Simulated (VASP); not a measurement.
Here is a VASP 6.6.1 calculation.

INCAR

```
SYSTEM = InP
ALGO = Normal ; EDIFF = 1E-6
ENCUT = 500 ; GGA = PE
GGA_COMPAT = .False. ; ISIF = 2
ISMEAR = 0 ; LASPH = .True.
LCHARG = .True. ; LELF = .True.
LREAL = .False. ; LVHAR = .True.
LWAVE = .False. ; NBANDS = 16
NELM = 120 ; PREC = Accurate
SIGMA = 0.1
```

KPOINTS

```
k-points
0
Gamma
  6 6 6
  0 0 0
```

File POSCAR:

```
InP
1.0
    0.0000000000      2.9450000000      2.9450000000
    2.9450000000      0.0000000000      2.9450000000
    2.9450000000      2.9450000000      0.0000000000
In P
1 1
Direct
    0.0000000000      0.0000000000      0.0000000000
    0.2500000000      0.2500000000      0.2500000000
```

Potentials or basis: VASP PAW PBE potentials, release 64 (In_d, P).

The run is started by

```bash
$ cat potpaw_PBE.64/In_d/POTCAR potpaw_PBE.64/P/POTCAR > POTCAR
$ mpirun -np 1 vasp_std > vasp.out
```

(1) What does it give for the pressure?

(2) Predict the band gap on the k mesh.

Results:

(1) 2.2 GPa.

(2) 0.63 eV.

Caveat: semilocal functionals underestimate gaps, and a narrow one can read as zero; spin-orbit coupling is left out, which moves the levels of the heavy elements.

Time and hardware: the PBE single point behind this (2 atoms in its input) took 12 s of wall time on one MPI rank of Intel Xeon (Emerald Rapids). The host was shared with other jobs, which can slow a run.
